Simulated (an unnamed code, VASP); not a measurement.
Two plane-wave programs on SiNi2

INCAR

```
SYSTEM = SiNi2
  PREC = Accurate
  ENCUT = 600
  EDIFF = 1E-7
  ISMEAR = -1
  SIGMA = 0.05
  LREAL = .False.
  LASPH = .True.
  NELM = 150
  ALGO = Normal
  ISIF = 3
  LWAVE = .False.
  LCHARG = .False.
  ISPIN = 2
  MAGMOM = 1 1 1 1 1 1 1 1 0 0 0 0
  LORBIT = 11
  LMAXMIX = 4
  GGA = RE
  IVDW = 12
  IBRION = 2
  NSW = 60
  EDIFFG = -0.01
  KPAR = 4
```

File KPOINTS:

```
regular mesh
0
Gamma
  6 7 4
  0 0 0
```

File POSCAR:

```
SiNi2
1.0
    4.9900000000      0.0000000000      0.0000000000
    0.0000000000      3.7200000000      0.0000000000
    0.0000000000      0.0000000000      7.0300000000
Ni Si
8 4
Direct
    0.3250000000      0.7500000000      0.9370000000
    0.6750000000      0.2500000000      0.0630000000
    0.1750000000      0.2500000000      0.4370000000
    0.8250000000      0.7500000000      0.5630000000
    0.4580000000      0.7500000000      0.2970000000
    0.5420000000      0.2500000000      0.7030000000
    0.0420000000      0.2500000000      0.7970000000
    0.9580000000      0.7500000000      0.2030000000
    0.7860000000      0.7500000000      0.8860000000
    0.2140000000      0.2500000000      0.1140000000
    0.7140000000      0.2500000000      0.3860000000
    0.2860000000      0.7500000000      0.6140000000
```

input.yaml

```yaml
crystal:
  lattice:
    - [4.99, 0.0, 0.0]
    - [0.0, 3.72, 0.0]
    - [0.0, 0.0, 7.03]
  atoms:
    - { symbol: Ni, position: [0.325, 0.75, 0.937], spin: 1.0 }
    - { symbol: Ni, position: [0.675, 0.25, 0.063], spin: 1.0 }
    - { symbol: Ni, position: [0.175, 0.25, 0.437], spin: 1.0 }
    - { symbol: Ni, position: [0.825, 0.75, 0.563], spin: 1.0 }
    - { symbol: Ni, position: [0.458, 0.75, 0.297], spin: 1.0 }
    - { symbol: Ni, position: [0.542, 0.25, 0.703], spin: 1.0 }
    - { symbol: Ni, position: [0.042, 0.25, 0.797], spin: 1.0 }
    - { symbol: Ni, position: [0.958, 0.75, 0.203], spin: 1.0 }
    - { symbol: Si, position: [0.786, 0.75, 0.886] }
    - { symbol: Si, position: [0.214, 0.25, 0.114] }
    - { symbol: Si, position: [0.714, 0.25, 0.386] }
    - { symbol: Si, position: [0.286, 0.75, 0.614] }
hamiltonian:
  xc: revpbe
  pseudopotentials: { kind: paw }
  dispersion: d3bj
magnetization:
  spin_polarized: true
kpoints:
  mp_grid: { grid: [6, 7, 4] }
scf:
  occupations: { method: fermi_dirac, width: 0.05 }
output:
  forces: true
  stress: true
  eigenvalues: true
relax:
  f_tol: 0.01
  max_steps: 40
  cell: { stress_tol: 0.05 }
```

Alike in both runs: task relaxation of cell and atoms; functional revPBE; dispersion D3(BJ); k mesh 6 × 7 × 4; occupations fermi-dirac, width 0.05 eV; collinear spin.

|  | VASP | unnamed code |
| --- | --- | --- |
| version | VASP 6.6.1 | unnamed code |
| potentials or method | VASP PAW PBE potentials, release 64 (Ni, Si) | unnamed-code PAW |
| plane-wave cutoff (eV) | 600 | 420 |
| valence electrons in the cell | 96 | 160 |

```csv
,VASP,unnamed code,unnamed code less VASP
"gap on the k mesh at the Fermi level, each at its own relaxed structure (eV)",none,none,-
net moment per atom (μB),0.00,0.00,0.000
relaxed volume (Å³/atom),10.41,10.42,+0.004
relaxed length of the cell vector where the two differ most in proportion (Å),4.858,4.860,+0.0025
```

VASP's potentials were made for PBE, not for revPBE. A gap of «none» marks a metal or a gap that the smearing closes. VASP's potentials hold 96 valence electrons a cell and the unnamed code's 160, so a difference there can come from the potentials and not from the codes.

Noted on the unnamed code's run: the plane-wave basis is chosen anew once the cell has moved, so the energies of steps on either side of that aren't comparable.

Run times:

- unnamed code: 5.2 min of wall time on 4 threads of an Arm Neoverse V1, started by `dft run input.yaml --threads 4 --pin off --max-ram 11264MiB --backend cpu --events-out ev --progress --plain --runs-dir out`.

Each run was timed once on a shared host, so it is rough. The unnamed code's time covers its whole relaxation, of 8 steps. The unnamed code was a development build. These times show the scale of the cost.
